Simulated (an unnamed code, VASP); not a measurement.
**Two plane-wave programs on CuO**

```
CELL_PARAMETERS angstrom
2.05264 -1.97297 0.15999
2.05264 1.97297 0.15999
-0.39952 0.00000 5.03102
ATOMIC_POSITIONS crystal
Cu 0.00000 0.50000 0.00000
Cu 0.50000 0.00000 0.50000
O 0.50044 0.49956 0.25000
O 0.49956 0.50044 0.75000
```

Alike in both runs: task relaxation of cell and atoms; functional LDA; k mesh 14 × 14 × 8; occupations gaussian, width 0.1 eV; no spin polarisation.

|  | VASP | unnamed code |
| --- | --- | --- |
| version | VASP 6.6.1 | unnamed code |
| potentials or method | VASP PAW LDA potentials, release 64 (Cu, O) | scalar-relativistic, plane waves, PAW |
| plane-wave cutoff (eV) | 600 | 420 |
| valence electrons in the cell | 34 | 50 |

|  | VASP | unnamed code | unnamed code less VASP |
| --- | --- | --- | --- |
| gap on the k mesh at the Fermi level, each at its own relaxed structure (eV) | none | none | - |
| relaxed volume (Å³/atom) | 10.31 | 10.26 | -0.044 |
| relaxed length of the cell vector where the two differ most in proportion (Å) | 5.056 | 5.044 | -0.0115 |

LDA's correlation is that of Perdew and Zunger in VASP and of Perdew and Wang (1992) in the unnamed code. A gap of «none» marks a metal or a gap that the smearing closes. VASP's potentials hold 34 valence electrons a cell and the unnamed code's 50, so a difference there can come from the potentials and not from the codes.

Time and hardware:

|  | VASP | unnamed code |
| --- | --- | --- |
| wall time | not given | 146 s |
| run on | 1 core | 1 thread |
| processor | AMD EPYC 9R45 (Zen 5) | Intel Xeon Platinum 8488C (Sapphire Rapids) |
| launch command | `mpirun -np 1 vasp_std > vasp.out` | `dft run input.yaml --threads 1 --pin off --max-ram 2560MiB --backend cpu --events-out ev --progress --plain --runs-dir out` |

Each run was timed once on a host shared with other jobs, which can slow it. The unnamed code's time covers its whole relaxation, of 9 steps. The unnamed code was a development build. These times show the scale of the cost.
